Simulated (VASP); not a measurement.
Set up this calculation in VASP 6.6.1, as the native input.

| Property | Result |
| --- | --- |
| Task | single point |
| Functional | PBEsol |
| Potentials or basis | VASP PAW PBE potentials, release 64 (Na_pv, H, F) |
| Cutoff | 520 eV |
| k mesh | 8 × 8 × 8 |
| Occupations | gaussian, width 0.01 eV |
| Spin | no spin polarisation |
| Dipole correction | no |
| Further INCAR settings | ALGO = Normal; EDIFF = 1e-06; NBANDS = 19 |

The structure of NaHF2 lies in POSCAR:

```
NaHF2
1.0
    1.7390891686      1.0040635996      4.5772961246
   -1.7390891686      1.0040635996      4.5772961246
    0.0000000000     -2.0081271993      4.5772961246
Na H F
1 1 2
Direct
    0.0000000000      0.0000000000      0.0000000000
    0.5000000000      0.5000000000      0.5000000000
    0.4168324834      0.4168324834      0.4168324834
    0.5831675166      0.5831675166      0.5831675166
```

These files were run (other wordings do the same):

INCAR

```
PREC     = Accurate       # precision mode
ENCUT    = 520            # plane-wave cutoff, eV
EDIFF    = 1E-6           # SCF threshold, eV
ISMEAR   = 0              # smearing method
SIGMA    = 0.01           # smearing width, eV
LREAL    = F              # projectors in reciprocal space
LASPH    = T              # aspherical terms in the spheres
NELM     = 100            # most SCF steps
ALGO     = Normal         # electronic algorithm
ISIF     = 2              # what is computed and relaxed
LWAVE    = F              # write WAVECAR
LCHARG   = T              # write CHGCAR
GGA      = PS             # functional
LELF     = T              # ELF
LVHAR    = T            
NBANDS   = 19             # bands
```

KPOINTS

```
Automatic mesh
0
Gamma
  8 8 8
```

Potentials or basis: VASP PAW PBE potentials, release 64 (Na_pv, H, F).

Command:

```sh
$ cat potpaw_PBE.64/Na_pv/POTCAR potpaw_PBE.64/H/POTCAR potpaw_PBE.64/F/POTCAR > POTCAR
$ mpirun -np 1 vasp_std > vasp.out
```

Results of the run:

The pressure is 0.0 GPa. The largest force is 0.063 eV/Å and the band gap on the k mesh is 6.88 eV (least direct gap 7.05 eV).

Caveat: the PAW data sets were made with another functional, which shifts forces and pressure a little.

Wall time 2.7 min on 1 thread of Intel Xeon 8481C (shared host), peak memory 0.25 GiB.
